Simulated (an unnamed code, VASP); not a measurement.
**SnH3: VASP beside the unnamed code**

```xyz
8
Lattice="2.4872 4.3080 0.0000 -2.4872 4.3080 0.0000 0.0000 -2.8720 4.3990" Properties=species:S:1:pos:R:3 pbc="T T T"
Sn    0.0000    0.0000    0.0000
Sn    0.0000    2.8720    2.1995
H     0.6367    4.3080    3.2992
H    -1.5620    2.7054    3.2992
H     0.9253    1.6026    3.2992
H    -0.6367    1.4360    1.0997
H     1.5620    3.0386    1.0997
H    -0.9253    4.1414    1.0997
```

Alike in both runs: task relaxation of cell and atoms; functional PBE; k mesh 5 × 5 × 5; occupations fermi-dirac, width 0.0351 eV; no spin polarisation.

|  | VASP | unnamed code |
| --- | --- | --- |
| version | VASP 6.6.1 | unnamed code |
| potentials or method | VASP PAW PBE potentials, release 64 (Sn_d, H), cutoff 600 eV | PAW plane waves |
| valence electrons in the cell | 34 | 34 |

|  | VASP | unnamed code | unnamed code less VASP |
| --- | --- | --- | --- |
| gap on the k mesh at the Fermi level, each at its own relaxed structure (eV) | none | none | - |
| relaxed volume (Å³/atom) | 15.54 | 15.56 | +0.026 |
| relaxed cell length with the largest relative difference (Å) | 5.618 | 5.599 | -0.0189 |

A gap of «none» marks a metal or a gap that the smearing closes. The unnamed code's warnings: structure snapped to symmetry.

Noted on VASP's run: the volume moved by over 15 %.
